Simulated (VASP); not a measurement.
# GaSbH2 in VASP: notebook, part 2 of 2

VASP 6.6.1. Earlier steps stand in the parts before.

## (3) Single point, PBE+D3(BJ)

File INCAR:

```
PREC = Accurate
ENCUT = 400
EDIFF = 1E-6
ISMEAR = 0
SIGMA = 0.05
LREAL = F
LASPH = T
NELM = 120
ALGO = Normal
ISIF = 2
LWAVE = F
LCHARG = F
LDIPOL = T
IDIPOL = 3
DIPOL = 0.5 0.5 0.322
GGA = PE
IVDW = 12
NBANDS = 18
GGA_COMPAT = F
NELMDL = -8
```

File KPOINTS:

```
regular mesh
0
Gamma
  6 6 1
```

File POSCAR:

```
GaSbH2
1.0
    4.3491655207      0.0000000000      0.0000000000
   -2.1745827604      3.7664878262      0.0000000000
    0.0000000000      0.0000000000     18.7051453226
Ga Sb H
1 1 2
Direct
    0.3333333333      0.6666666667      0.2515428371
    0.6666666667      0.3333333333      0.2138449037
    0.1535913633      0.5767962941      0.4119265149
   -0.1535913633      0.4232037059      0.4119265149
```

Potentials or basis: VASP PAW PBE potentials, release 64 (Ga_d, Sb, H).

Started as:

```
cat potpaw_PBE.64/Ga_d/POTCAR potpaw_PBE.64/Sb/POTCAR potpaw_PBE.64/H/POTCAR > POTCAR
mpirun -np 1 vasp_std > vasp.out
```

OUTCAR:

```text
PREC = Accurate
   ENCUT = 400
   EDIFF = 1E-6
   ISMEAR = 0
   LREAL = F
   LASPH = T
   NELM = 120
   ISIF = 2
   GGA = PE
   IVDW = 12
   NELMDL = -8
 IVDW          = 12

 ion  position               nearest neighbor table
   1  0.333  0.667  0.252-   2 2.61   2 2.61   2 2.61
   2  0.667  0.333  0.214-   1 2.61   1 2.61   1 2.61
   3  0.154  0.577  0.412-
   4  0.846  0.423  0.412-

  LATTYP: Found a hexagonal cell.
 ALAT       =     4.3491655207
 C/A-ratio  =     4.3008584598

  Lattice vectors:

 A1 = (   4.3491655207,   0.0000000000,   0.0000000000)
 A2 = (  -2.1745827604,   3.7664878262,   0.0000000000)
 A3 = (   0.0000000000,   0.0000000000,  18.7051453226)

Analysis of symmetry for initial positions (statically):
=====================================================================
 Subroutine PRICEL returns:
 Original cell was already a primitive cell.

 Routine SETGRP: Setting up the symmetry group for a
 hexagonal supercell.

 Subroutine GETGRP returns: Found  2 space group operations
 (whereof  2 operations were pure point group operations)
 out of a pool of 24 trial point group operations.

The static configuration has the point symmetry C_1h.

Analysis of symmetry for dynamics (positions and initial velocities):
=====================================================================
 Subroutine PRICEL returns:
 Original cell was already a primitive cell.

 Routine SETGRP: Setting up the symmetry group for a
 hexagonal supercell.

 Subroutine GETGRP returns: Found  2 space group operations
 (whereof  2 operations were pure point group operations)
 out of a pool of 24 trial point group operations.

The dynamic configuration has the point symmetry C_1h.

 Subroutine INISYM returns: Found  2 space group operations
 (whereof  2 operations are pure point group operations),
 and found     1 'primitive' translations

----------------------------------------------------------------------------------------

                                     Primitive cell

  volume of cell :     306.4105

  direct lattice vectors                    reciprocal lattice vectors
     4.349165521  0.000000000  0.000000000     0.229929166  0.132749666  0.000000000
    -2.174582760  3.766487826  0.000000000     0.000000000  0.265499332  0.000000000
     0.000000000  0.000000000 18.705145323     0.000000000  0.000000000  0.053461226

  length of vectors
     4.349165521  4.349165521 18.705145323     0.265499332  0.265499332  0.053461226

  position of ions in fractional coordinates (direct lattice)
     0.333333333  0.666666667  0.251542837
     0.666666667  0.333333333  0.213844904
     0.153591363  0.576796294  0.411926515
     0.846408637  0.423203706  0.411926515

  ion indices of the primitive-cell ions
   primitive index   ion index
                 1           1
                 2           2
                 3           3
                 4           4

----------------------------------------------------------------------------------------

 KPOINTS: regular mesh
[... 32 lines left out ...]
  0.166667  0.166667  0.000000      4.000000
 -0.166667  0.333333  0.000000      2.000000
  0.333333  0.166667  0.000000      4.000000
 -0.166667  0.500000  0.000000      4.000000
  0.500000  0.333333  0.000000      4.000000
  0.333333  0.333333  0.000000      2.000000
   k-points           NKPTS =     13   k-points in BZ     NKDIM =     13   number of bands    NBANDS=     18
   number of dos      NEDOS =    301   number of ions     NIONS =      4
   total plane-waves  NPLWV =  98784
   dimension x,y,z NGX =    28 NGY =   28 NGZ =  126
   dimension x,y,z NGXF=    56 NGYF=   56 NGZF=  252
   ions per type =               1   1   2
   NGX,Y,Z   is equivalent  to a cutoff of  10.70, 10.70, 11.20 a.u.
   NGXF,Y,Z  is equivalent  to a cutoff of  21.41, 21.41, 22.40 a.u.
 SYSTEM =  unknown system
   PREC   = accura    normal or accurate (medium, high low for compatibility)
   ISTART =      0    job   : 0-new  1-cont  2-samecut
   ICHARG =      2    charge: 1-file 2-atom 10-const
   ISPIN  =      1    spin polarized calculation?
   LNONCOLLINEAR =      F non collinear calculations
   LSORBIT =      F    spin-orbit coupling
   LASPH  =      T    aspherical Exc in radial PAW
   ENCUT  =  400.0 eV  29.40 Ry    5.42 a.u.   7.09  7.09 30.50*2*pi/ulx,y,z
   NELM   =    120;   NELMIN=  2; NELMDL= -8     # of ELM steps
   EDIFF  = 0.1E-05   stopping-criterion for ELM
   LREAL  =      F    real-space projection
   EDIFFG = 0.1E-04   stopping-criterion for IOM
   NSW    =      0    number of steps for IOM
   IBRION =     -1    ionic relax: 0-MD 1-quasi-New 2-CG
   NFREE  =      0    steps in history (QN), initial steepest desc. (CG)
   ISIF   =      2    stress and relaxation
   ISYM   =      2    0-nonsym 1-usesym 2-fastsym
   POTIM  = 0.5000    time-step for ionic-motion
   TEBEG  =    0.0;   TEEND  =   0.0 temperature during run
   PSTRESS=    0.0 pullay stress
   NELECT =      20.0000    total number of electrons
   NUPDOWN=      -1.0000    fix difference up-down
   EMIN   =  10.00;   EMAX   =-10.00  energy-range for DOS
   EFERMI =   0.00;   METHOD = LEGACY
   ISMEAR =     0;   SIGMA  =   0.05  broadening in eV -4-tet -1-fermi 0-gaus
   EFERMI_NEDOS =   21; number of points for ismear=-14 and -15
   IALGO  =     38    algorithm
   IMIX   =      4    mixing-type and parameters
     AMIX     =   0.40;   BMIX     =  1.00
     AMIX_MAG =   1.60;   BMIX_MAG =  1.00
  volume/ion in A,a.u.               =      76.60       516.94
  Fermi-wavevector in a.u.,A,eV,Ry     =   0.659149  1.245611  5.911425  0.434477
  Thomas-Fermi vector in A             =   1.731194
   LORBIT       =      0    0 simple, 1 ext, 2 COOP (PROOUT), +10 PAW based schemes
   GGA     = PE    functional components
   LHFCALC =     F    Hartree Fock is set to
   AEXX    =    0.0000 exact exchange contribution
   IVDW    =    12    specifies the selected vdW correction
   LEPSILON=     F    determine dielectric tensor
   LRPA    =     F    only Hartree local field effects (RPA)
 non-spin polarized calculation
 Gauss-broadening in eV      SIGMA  =   0.05
  energy-cutoff  :      400.00
  volume of cell :      306.41
 maximum number of plane-waves:      5595
   NGX = 15   NGY = 15   NGZ = 61

 dipolmoment           0.000000      0.000000      0.000030 electrons x Angstroem

 number of electron      19.9999994 magnetization

 dipolmoment           0.000000      0.000000     -0.046243 electrons x Angstroem

 Free energy of the ion-electron system (eV)
  ---------------------------------------------------
  ext. energy  EPLUGINS =         0.00000000
  ---------------------------------------------------
  free energy    TOTEN  =       -11.96178919 eV

  energy without entropy =      -11.96178919  energy(sigma->0) =      -11.96178919

 E-fermi :  -2.7411     XC(G=0):  -2.9041

 val. band max:       -3.0021172199   @ k =   0.0000   0.0000   0.0000
 cond. band min:      -2.0961433986   @ k =   0.0000   0.0000   0.0000
 fundamental gap:      0.9059738213
 Fermi energy:        -2.7410895855

 k-point     1 :       0.0000    0.0000    0.0000
  band No.  band energies     occupation
      1     -17.5894      2.00000
      2     -17.5344      2.00000
      3     -17.5325      2.00000
      4     -17.4686      2.00000
      5     -17.4664      2.00000
      6     -12.9403      2.00000
[... 250 lines left out ...]
      5     -17.4504      2.00000
      6     -11.1720      2.00000
[... 10 lines left out ...]
     17       4.0540      0.00000
     18       4.3681      0.00000

------------------------ aborting loop because EDIFF is reached ----------------------------------------

 vacuum level on the upper side and lower side of the slab       (xc-potential included)        -0.311         0.238

 Edisp (eV)   -0.37114

 E8    (eV) :    -0.1654

  FORCE on cell =-STRESS in cart. coord.  units (eV):
  Direction    XX          YY          ZZ          XY          YZ          ZX
  --------------------------------------------------------------------------------------
  -------------------------------------------------------------------------------------
  Total      -4.16333    -1.55883    -0.02196    -2.25556     0.10024     0.17362
  in kB     -21.76945    -8.15089    -0.11483   -11.79402     0.52413     0.90781
  external pressure =      -10.01 kB  Pullay stress =        0.00 kB

 VOLUME and BASIS-vectors are now :
 -----------------------------------------------------------------------------
  energy-cutoff  :      400.00
  volume of cell :      306.41
      direct lattice vectors                 reciprocal lattice vectors
     4.349165521  0.000000000  0.000000000     0.229929166  0.132749666  0.000000000
    -2.174582760  3.766487826  0.000000000     0.000000000  0.265499332  0.000000000
     0.000000000  0.000000000 18.705145323     0.000000000  0.000000000  0.053461226

 POSITION                                       TOTAL-FORCE (eV/Angst)
 -----------------------------------------------------------------------------------
     -0.00000      2.51099      4.70515         0.017143      0.009897      0.026734
      2.17458      1.25550      4.00000        -0.060795     -0.035100     -0.054344
     -0.58630      2.17250      7.70515        -3.948126     -2.279451      0.045204
      2.76088      1.59399      7.70515         3.991778      2.304654     -0.017594
 -----------------------------------------------------------------------------------
    total drift:                               -0.000125     -0.000078      0.000568

  FREE ENERGIE OF THE ION-ELECTRON SYSTEM (eV)
  ---------------------------------------------------
  free  energy   TOTEN  =       -12.3329316522 eV

  energy  without entropy=      -12.3329316522  energy(sigma->0) =      -12.33293165

 vacuum level on the upper side and lower side of the slab         1.640         2.114
```

OSZICAR:

```text
N       E                     dE             d eps       ncg     rms          rms(c)
DAV:   1     0.720776518013E+02    0.72078E+02   -0.69930E+03   532   0.686E+02
DAV:   2    -0.600283911923E+01   -0.78080E+02   -0.76765E+02   576   0.161E+02
DAV:   3    -0.120796957395E+02   -0.60769E+01   -0.60553E+01   584   0.504E+01
[... 16 lines left out ...]
DAV:  20    -0.119617594419E+02   -0.17720E-04   -0.82963E-07   434   0.427E-03    0.634E-04
DAV:  21    -0.119617786172E+02   -0.19175E-04   -0.75521E-07   420   0.261E-03    0.745E-04
DAV:  22    -0.119617874729E+02   -0.88556E-05   -0.43079E-07   416   0.184E-03    0.264E-04
DAV:  23    -0.119617890694E+02   -0.15965E-05   -0.77076E-08   434   0.995E-04    0.128E-04
DAV:  24    -0.119617891852E+02   -0.11577E-06   -0.17913E-08   418   0.662E-04
   1 F= -.12332932E+02 E0= -.12332932E+02  d E =-.199863E-14
```

stdout:

```text
POSCAR found type information on POSCAR GaSbH
 POSCAR found :  3 types and       4 ions
 scaLAPACK will be used
 LDA part: xc-table for (Slater+PW92), standard interpolation
 POSCAR, INCAR and KPOINTS ok, starting setup
 FFT: planning ... GRIDC
 FFT: planning ... GRID_SOFT
 FFT: planning ... GRID
 WAVECAR not read
 entering main loop
```

It took 60 s on 1 thread of AMD EPYC 7R13 (Zen 3), shared host; peak memory 0.29 GiB.

What came out:

```
Free energy                : -12.3329 eV
Largest force              : 4.609 eV/Å
Band gap on the k mesh     : 0.91 eV, direct
Dispersion energy per atom : -0.093 eV
```

Forces in eV/Å, atoms in the order of the input:
```
Ga   0.017  0.010  0.027
Sb  -0.061 -0.035 -0.054
H   -3.948 -2.279  0.045
H    3.992  2.305 -0.018
```

Caveat: spin-orbit coupling is left out, which moves the levels of the heavy elements.

## (4) Single point, PBE+D3(BJ)

File INCAR:

```
SYSTEM = GaSbH2
ALGO = Normal
DIPOL = 0.5 0.5 0.280
EDIFF = 1E-6
ENCUT = 400
GGA = PE
GGA_COMPAT = .FALSE.
IDIPOL = 3
ISIF = 2
ISMEAR = 0
IVDW = 12
LASPH = .TRUE.
LCHARG = .FALSE.
LDIPOL = .TRUE.
LREAL = .FALSE.
LWAVE = .FALSE.
NBANDS = 18
NELM = 120
NELMDL = -8
PREC = Accurate
SIGMA = 0.05
```

File KPOINTS:

```
k-points
0
G
  6 6 1
  0 0 0
```

POSCAR: that of step 3 with these lines changed.

```diff
@@ -10,3 +10,3 @@
     0.6666666667      0.3333333333      0.2138449037
-    0.1535913633      0.5767962941      0.4119265149
-   -0.1535913633      0.4232037059      0.4119265149
+    0.2372236527      0.6186127723      0.3269231656
+   -0.2372236527      0.3813872277      0.3269231656
```

Started as:

```
cat potpaw_PBE.64/Ga_d/POTCAR potpaw_PBE.64/Sb/POTCAR potpaw_PBE.64/H/POTCAR > POTCAR
mpirun -np 1 vasp_std > vasp.out
```

It took 63 s on 1 thread of AMD EPYC 7R13 (Zen 3), shared host; peak memory 0.29 GiB.

It converged, with:

| Quantity | Value |
| --- | --- |
| Free energy | -12.0216 eV |
| Largest force | 2.343 eV/Å |
| Band gap on the k mesh | 0.71 eV, indirect (least direct gap 0.79 eV) |
| Dispersion energy per atom | -0.101 eV |

Forces on the atoms (eV/Å):
```
Ga   0.621  0.359 -1.030
Sb  -0.299 -0.173  1.370
H    0.243  0.140  1.910
H   -0.565 -0.326 -2.251
```

Levels at points of the mesh, in eV from the valence-band top:
```tsv
k point	band 7	band 8	band 9	band 10	band 11	band 12	band 13	band 14
(0.00, 0.00, 0.00)	-4.87	-1.21	-0.26	-0.08	0.71	2.95	4.13	4.17
(0.50, 0.00, 0.00)	-6.64	-2.51	-2.11	-1.42	1.79	2.56	5.02	6.56
(0.00, 0.50, 0.00)	-6.29	-3.34	-1.38	-1.19	1.38	2.86	4.63	6.41
```

Caveat: spin-orbit coupling is left out, which moves the levels of the heavy elements.
